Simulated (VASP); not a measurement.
# In4SbAs3 (Amm2) in VASP: notebook

Runs on In4SbAs3. Level: PBE. Tasks: single point.

All numbers are computed with VASP 6.6.1; they aren't measurements. Logs are shortened: lines on timing, memory, paths and dates and some standing lists are left out, and cuts for length are marked.

## Step 1: The cell of the first run

Symmetry: Amm2, No. 38, orthorhombic system. Conventional cell: a = 4.400 Å, b = 8.810 Å, c = 12.450 Å, α = 90.00°, β = 90.00°, γ = 90.00°. Within 3.5 Å of As (site symmetry mm2) lie 4 In at 2.66 to 2.69 Å. As (site symmetry m) has 4 In at 2.64 to 2.70 Å within 3.5 Å. Within 3.7 Å of Sb (site symmetry mm2) lie 4 In at 2.77 to 2.79 Å. In (site symmetry mm2) has 4 As at 2.69 to 2.70 Å within 3.5 Å. In (site symmetry m) has 3 As at 2.66 to 2.67 Å and 1 Sb at 2.79 Å within 3.5 Å. In (site symmetry mm2) has 2 As at 2.64 Å and 2 Sb at 2.77 Å within 3.5 Å.

## Step 2: Single point, PBE

Input file INCAR:

```
PREC     = Accurate       # precision mode
ENCUT    = 520            # plane-wave cutoff, eV
EDIFF    = 1E-7           # SCF threshold, eV
ISMEAR   = -1             # smearing method
SIGMA    = 0.02           # smearing width, eV
LREAL    = F              # projectors in reciprocal space
LASPH    = T              # aspherical terms in the spheres
NELM     = 60             # most SCF steps
ALGO     = Normal         # electronic algorithm
ISIF     = 2              # what is computed and relaxed
LWAVE    = F              # write WAVECAR
LCHARG   = F              # write CHGCAR
GGA      = PE             # functional
NBANDS   = 46             # bands
```

Input file KPOINTS:

```
regular mesh
0
Gamma
  6 4 4
```

Input file POSCAR:

```
In4SbAs3
1.0
    4.3997316620      0.0000000000      0.0000000000
    0.0000000000      4.4048472594      6.2251166901
    0.0000000000     -4.4048472594      6.2251166901
As Sb In
3 1 4
Direct
    0.0000000000      0.0001206997      0.0001206997
    0.5000000000     -0.0011305681      0.5010603389
    0.5000000000      0.5010603389     -0.0011305681
    0.0000000000      0.5005202386      0.5005202386
    0.5000000000      0.8760227361      0.8760227361
    0.0000000000      0.8881862543      0.3699303599
    0.0000000000      0.3699303599      0.8881862543
    0.5000000000      0.3652899405      0.3652899405
```

Potentials or basis: VASP PAW PBE potentials, release 64 (As, Sb, In_d).

Run with:

```console
> cat potpaw_PBE.64/As/POTCAR potpaw_PBE.64/Sb/POTCAR potpaw_PBE.64/In_d/POTCAR > POTCAR
> mpirun -np 1 vasp_std > vasp.out
```

OUTCAR:

```text
PREC = Accurate
   ENCUT = 520
   EDIFF = 1E-7
   ISMEAR = -1
   LREAL = F
   LASPH = T
   NELM = 60
   ISIF = 2
   GGA = PE

 ion  position               nearest neighbor table
   1  0.000  0.000  0.000-   6 2.66   7 2.66   5 2.69   5 2.69
   2  0.500  0.999  0.501-   8 2.64   6 2.67   6 2.67   5 2.70
   3  0.500  0.501  0.999-   8 2.64   7 2.67   7 2.67   5 2.70
   4  0.000  0.501  0.501-   8 2.77   8 2.77   6 2.79   7 2.79
   5  0.500  0.876  0.876-   1 2.69   1 2.69   3 2.70   2 2.70
   6  0.000  0.888  0.370-   1 2.66   2 2.67   2 2.67   4 2.79
   7  0.000  0.370  0.888-   1 2.66   3 2.67   3 2.67   4 2.79
   8  0.500  0.365  0.365-   2 2.64   3 2.64   4 2.77   4 2.77

  LATTYP: Found a base centered orthorhombic cell.
 ALAT       =     8.8096945188
 B/A-ratio  =     1.4132423495
 C/A-ratio  =     0.4994193218

  Lattice vectors:

 A1 = (   0.0000000000,   4.4048472594,  -6.2251166901)
 A2 = (   0.0000000000,   4.4048472594,   6.2251166901)
 A3 = (   4.3997316620,   0.0000000000,   0.0000000000)

Analysis of symmetry for initial positions (statically):
=====================================================================
 Subroutine PRICEL returns:
 Original cell was already a primitive cell.

 Routine SETGRP: Setting up the symmetry group for a
 base centered orthorhombic supercell.

 Subroutine GETGRP returns: Found  4 space group operations
 (whereof  4 operations were pure point group operations)
 out of a pool of  8 trial point group operations.

The static configuration has the point symmetry C_2v.

Analysis of symmetry for dynamics (positions and initial velocities):
=====================================================================
 Subroutine PRICEL returns:
 Original cell was already a primitive cell.

 Routine SETGRP: Setting up the symmetry group for a
 base centered orthorhombic supercell.

 Subroutine GETGRP returns: Found  4 space group operations
 (whereof  4 operations were pure point group operations)
 out of a pool of  8 trial point group operations.

The dynamic configuration has the point symmetry C_2v.

 Subroutine INISYM returns: Found  4 space group operations
 (whereof  4 operations are pure point group operations),
 and found     1 'primitive' translations

----------------------------------------------------------------------------------------

                                     Primitive cell

  volume of cell :     241.2873

  direct lattice vectors                    reciprocal lattice vectors
     4.399731662  0.000000000  0.000000000     0.227286589  0.000000000  0.000000000
     0.000000000  4.404847259  6.225116690     0.000000000  0.113511314  0.080319780
     0.000000000 -4.404847259  6.225116690     0.000000000 -0.113511314  0.080319780

  length of vectors
     4.399731662  7.625926644  7.625926644     0.227286589  0.139054253  0.139054253

  position of ions in fractional coordinates (direct lattice)
     0.000000000  0.000120700  0.000120700
     0.500000000  0.998869432  0.501060339
     0.500000000  0.501060339  0.998869432
     0.000000000  0.500520239  0.500520239
     0.500000000  0.876022736  0.876022736
     0.000000000  0.888186254  0.369930360
     0.000000000  0.369930360  0.888186254
     0.500000000  0.365289940  0.365289940

  ion indices of the primitive-cell ions
   primitive index   ion index
                 1           1
                 2           2
                 3           3
                 4           4
                 5           5
                 6           6
                 7           7
                 8           8

----------------------------------------------------------------------------------------

 KPOINTS: regular mesh

Automatic generation of k-mesh.
 Grid dimensions read from file:
 generate k-points for:    6    4    4

 Generating k-lattice:

  Cartesian coordinates                     Fractional coordinates (reciprocal lattice)
     0.037881098  0.000000000  0.000000000     0.166666667  0.000000000  0.000000000
     0.000000000  0.028377828  0.020079945     0.000000000  0.250000000  0.000000000
     0.000000000 -0.028377828  0.020079945     0.000000000  0.000000000  0.250000000

  Length of vectors
     0.037881098  0.034763563  0.034763563

  Shift w.r.t. Gamma in fractional coordinates (k-lattice)
     0.000000000  0.000000000  0.000000000

 Subroutine IBZKPT returns following result:
 ===========================================

 Found     28 irreducible k-points:

 Following reciprocal coordinates:
            Coordinates               Weight
  0.000000  0.000000  0.000000      1.000000
  0.166667  0.000000  0.000000      2.000000
  0.333333  0.000000  0.000000      2.000000
  0.500000  0.000000  0.000000      1.000000
  0.000000  0.250000  0.000000      4.000000
  0.166667  0.250000  0.000000      8.000000
[... 16 lines left out ...]
  0.333333 -0.250000  0.250000      4.000000
  0.500000 -0.250000  0.250000      2.000000
 [... further k-points ...]
   k-points           NKPTS =     28   k-points in BZ     NKDIM =     28   number of bands    NBANDS=     46
   number of dos      NEDOS =    301   number of ions     NIONS =      8
   total plane-waves  NPLWV = 129600
   dimension x,y,z NGX =    36 NGY =   60 NGZ =   60
   dimension x,y,z NGXF=    72 NGYF=  120 NGZF=  120
   ions per type =               3   1   4
   NGX,Y,Z   is equivalent  to a cutoff of  13.60, 13.08, 13.08 a.u.
   NGXF,Y,Z  is equivalent  to a cutoff of  27.21, 26.16, 26.16 a.u.
 SYSTEM =  unknown system
   PREC   = accura    normal or accurate (medium, high low for compatibility)
   ISTART =      0    job   : 0-new  1-cont  2-samecut
   ICHARG =      2    charge: 1-file 2-atom 10-const
   ISPIN  =      1    spin polarized calculation?
   LNONCOLLINEAR =      F non collinear calculations
   LSORBIT =      F    spin-orbit coupling
   LASPH  =      T    aspherical Exc in radial PAW
   ENCUT  =  520.0 eV  38.22 Ry    6.18 a.u.   8.18 14.18 14.18*2*pi/ulx,y,z
   NELM   =     60;   NELMIN=  2; NELMDL= -5     # of ELM steps
   EDIFF  = 0.1E-06   stopping-criterion for ELM
   LREAL  =      F    real-space projection
   EDIFFG = 0.1E-05   stopping-criterion for IOM
   NSW    =      0    number of steps for IOM
   IBRION =     -1    ionic relax: 0-MD 1-quasi-New 2-CG
   NFREE  =      0    steps in history (QN), initial steepest desc. (CG)
   ISIF   =      2    stress and relaxation
   ISYM   =      2    0-nonsym 1-usesym 2-fastsym
   POTIM  = 0.5000    time-step for ionic-motion
   TEBEG  =    0.0;   TEEND  =   0.0 temperature during run
   PSTRESS=    0.0 pullay stress
   NELECT =      72.0000    total number of electrons
   NUPDOWN=      -1.0000    fix difference up-down
   EMIN   =  10.00;   EMAX   =-10.00  energy-range for DOS
   EFERMI =   0.00;   METHOD = LEGACY
   ISMEAR =    -1;   SIGMA  =   0.02  broadening in eV -4-tet -1-fermi 0-gaus
   EFERMI_NEDOS =   21; number of points for ismear=-14 and -15
   IALGO  =     38    algorithm
   IMIX   =      4    mixing-type and parameters
     AMIX     =   0.40;   BMIX     =  1.00
     AMIX_MAG =   1.60;   BMIX_MAG =  1.00
  volume/ion in A,a.u.               =      30.16       203.54
  Fermi-wavevector in a.u.,A,eV,Ry     =   1.093975  2.067313 16.283205  1.196782
  Thomas-Fermi vector in A             =   2.230271
   LORBIT       =      0    0 simple, 1 ext, 2 COOP (PROOUT), +10 PAW based schemes
   GGA     = PE    functional components
   LHFCALC =     F    Hartree Fock is set to
   AEXX    =    0.0000 exact exchange contribution
   IVDW    =     0    specifies the selected vdW correction
   LEPSILON=     F    determine dielectric tensor
   LRPA    =     F    only Hartree local field effects (RPA)
 non-spin polarized calculation
  energy-cutoff  :      520.00
  volume of cell :      241.29
 maximum number of plane-waves:      6532
 NGX is ok and might be reduce to    36
   NGX = 17   NGY = 29   NGZ = 29

 number of electron      71.9999994 magnetization

 Free energy of the ion-electron system (eV)
  ---------------------------------------------------
  ext. energy  EPLUGINS =         0.00000000
  ---------------------------------------------------
  free energy    TOTEN  =       -29.89488710 eV

  energy without entropy =      -29.89463444  energy(sigma->0) =      -29.89476077

 E-fermi :   4.4722     XC(G=0):  -8.8431

 val. band max:        4.4159095739   @ k =   0.0000   0.0000   0.0000
 cond. band min:       4.5224165740   @ k =   0.0000   0.0000   0.0000
 fundamental gap:      0.1065070001
 Fermi energy:         4.4722284598

 k-point     1 :       0.0000    0.0000    0.0000
  band No.  band energies     occupation
      1     -10.2138      2.00000
      2     -10.1702      2.00000
      3     -10.1086      2.00000
      4     -10.1015      2.00000
      5     -10.0676      2.00000
      6     -10.0435      2.00000
[... 38 lines left out ...]
     45       8.7074      0.00000
     46       8.7372      0.00000

 k-point     2 :       0.1667    0.0000    0.0000
  band No.  band energies     occupation
      1     -10.2095      2.00000
      2     -10.1728      2.00000
      3     -10.1292      2.00000
      4     -10.0856      2.00000
      5     -10.0604      2.00000
      6     -10.0472      2.00000
[... 38 lines left out ...]
     45       8.4262      0.00000
     46       8.6828      0.00000

 k-point     3 :       0.3333    0.0000    0.0000
  band No.  band energies     occupation
      1     -10.2082      2.00000
      2     -10.1802      2.00000
      3     -10.1467      2.00000
      4     -10.0715      2.00000
      5     -10.0517      2.00000
      6     -10.0499      2.00000
[... 1018 lines left out ...]
     45       9.2990      0.00000
     46       9.5658      0.00000

 k-point    24 :       0.5000   -0.2500    0.2500
  band No.  band energies     occupation
      1     -10.2163      2.00000
      2     -10.1860      2.00000
      3     -10.1540      2.00000
      4     -10.0692      2.00000
      5     -10.0632      2.00000
      6     -10.0466      2.00000
[... 38 lines left out ...]
     45       9.6475      0.00000
     46       9.8076      0.00000

 [... further k-points ...]

------------------------ aborting loop because EDIFF is reached ----------------------------------------

  FORCE on cell =-STRESS in cart. coord.  units (eV):
  Direction    XX          YY          ZZ          XY          YZ          ZX
  --------------------------------------------------------------------------------------
  -------------------------------------------------------------------------------------
  Total        2.7822884      2.7806288      2.7549277      0.0000000      0.0000000      0.0000000
  in kB       18.4747341     18.4637138     18.2930554      0.0000000      0.0000000      0.0000000
  external PRESSURE =      18.4105011 kB  Pullay stress =       0.0000000 kB

 VOLUME and BASIS-vectors are now :
 -----------------------------------------------------------------------------
  energy-cutoff  :      520.00
  volume of cell :      241.29
      direct lattice vectors                 reciprocal lattice vectors
     4.399731662  0.000000000  0.000000000     0.227286589  0.000000000  0.000000000
     0.000000000  4.404847259  6.225116690     0.000000000  0.113511314  0.080319780
     0.000000000 -4.404847259  6.225116690     0.000000000 -0.113511314  0.080319780

 POSITION                                       TOTAL-FORCE (eV/Angst)
 -----------------------------------------------------------------------------------
      0.00000      0.00000      0.00150         0.000000      0.000000     -0.017046
      2.19987      2.19277      9.33724         0.000000     -0.027943      0.000388
      2.19987     -2.19277      9.33724         0.000000      0.027943      0.000388
      0.00000      0.00000      6.23159         0.000000      0.000000      0.015672
      2.19987      0.00000     10.90669         0.000000      0.000000     -0.000473
      0.00000      2.28284      7.83192         0.000000     -0.003156     -0.002754
      0.00000     -2.28284      7.83192         0.000000      0.003156     -0.002754
      2.19987      0.00000      4.54795         0.000000      0.000000      0.006579
 -----------------------------------------------------------------------------------
    total drift:                                0.000000     -0.000000      0.000119

  FREE ENERGIE OF THE ION-ELECTRON SYSTEM (eV)
  ---------------------------------------------------
  free  energy   TOTEN  =       -29.8948870958 eV

  energy  without entropy=      -29.8946344370  energy(sigma->0) =      -29.89476077
```

Run time: 8.6 min. Hardware: 1 thread of Oxide Virtual Turin-like, shared host; peak memory 0.48 GiB.

What came out:

```
Free energy            : -29.8949 eV
Pressure               : 1.8 GPa
Largest force          : 0.028 eV/Å
Band gap on the k mesh : 0.11 eV, direct
```

Forces on the atoms (eV/Å):
```
As   0.000  0.000 -0.017
As   0.000 -0.028  0.000
As   0.000  0.028  0.000
Sb   0.000  0.000  0.016
In   0.000  0.000  0.000
In   0.000 -0.003 -0.003
In   0.000  0.003 -0.003
In   0.000  0.000  0.007
```

Caveat: spin-orbit coupling is left out, which moves the levels of the heavy elements. A k mesh can miss the band edges.

## Step 3: Single point, PBE

This run uses another cell than the first one, of 31.30 Å³/atom, 1.038 times its volume.

Input file INCAR:

```
SYSTEM = In4SbAs3
ALGO = Normal ; EDIFF = 1E-7
ENCUT = 520 ; GGA = PE
ISIF = 2 ; ISMEAR = -1
LASPH = .True. ; LCHARG = .False.
LREAL = .False. ; LWAVE = .False.
NBANDS = 46 ; NELM = 100
PREC = Accurate ; SIGMA = 0.02
```

Input file KPOINTS:

```
k-points
0
Gamma
  6 4 4
  0 0 0
```

Input file POSCAR:

```
In4SbAs3
1.0
    4.4561336340      0.0000000000      0.0000000000
    0.0000000000      4.4598605634      6.2998645637
    0.0000000000     -4.4598605634      6.2998645637
As Sb In
3 1 4
Direct
    0.0000000000      0.0001720495      0.0001720495
    0.5000000000     -0.0010147867      0.5009024540
    0.5000000000      0.5009024540     -0.0010147867
    0.0000000000      0.5004419366      0.5004419366
    0.5000000000      0.8760038226      0.8760038226
    0.0000000000      0.8879712431      0.3700455801
    0.0000000000      0.3700455801      0.8879712431
    0.5000000000      0.3654777008      0.3654777008
```

Potentials or basis: VASP PAW PBE potentials, release 64 (As, Sb, In_d).

Run with:

```console
> cat potpaw_PBE.64/As/POTCAR potpaw_PBE.64/Sb/POTCAR potpaw_PBE.64/In_d/POTCAR > POTCAR
> mpirun -np 1 vasp_std > vasp.out
```

Run time: 9.9 min. Hardware: 1 thread of Oxide Virtual Turin-like, shared host; peak memory 0.49 GiB.

The run converged. Its results:

```yaml
Free_energy: -29.9474 eV
Pressure: 0.0 GPa
Largest_force: 0.008 eV/Å
Band_gap_on_the_k_mesh: 0.10 eV, direct
```

Forces on the atoms (eV/Å):
```
As   0.000  0.000  0.001
As   0.000  0.002  0.001
As   0.000 -0.002  0.001
Sb   0.000  0.000  0.001
In   0.000  0.000  0.003
In   0.000 -0.005 -0.006
In   0.000  0.005 -0.006
In   0.000  0.000  0.005
```

Levels at points of the mesh, in eV from the valence-band top:
```tsv
k point	band 32	band 33	band 34	band 35	band 36	band 37	band 38	band 39	band 40	band 41
(0.00, 0.00, 0.00)	-0.97	-0.84	-0.78	-0.04	0.00	0.10	0.48	0.91	1.63	1.78
(0.50, 0.00, 0.00)	-2.59	-2.51	-2.49	-1.18	-0.81	1.99	2.38	3.59	3.65	4.04
(0.00, 0.50, 0.00)	-1.57	-0.77	-0.76	-0.38	-0.25	0.63	1.11	1.90	2.28	3.75
(0.50, 0.50, 0.00)	-2.36	-1.79	-1.75	-1.56	-1.37	1.88	1.89	2.10	2.25	3.62
(0.00, 0.50, 0.50)	-1.51	-1.35	-1.17	-1.16	-0.59	1.92	2.01	2.02	2.09	2.41
(0.50, 0.50, 0.50)	-2.12	-1.14	-0.93	-0.89	-0.74	0.44	0.77	1.53	1.61	1.77
```

Caveat: spin-orbit coupling is left out, which moves the levels of the heavy elements. A k mesh can miss the band edges.
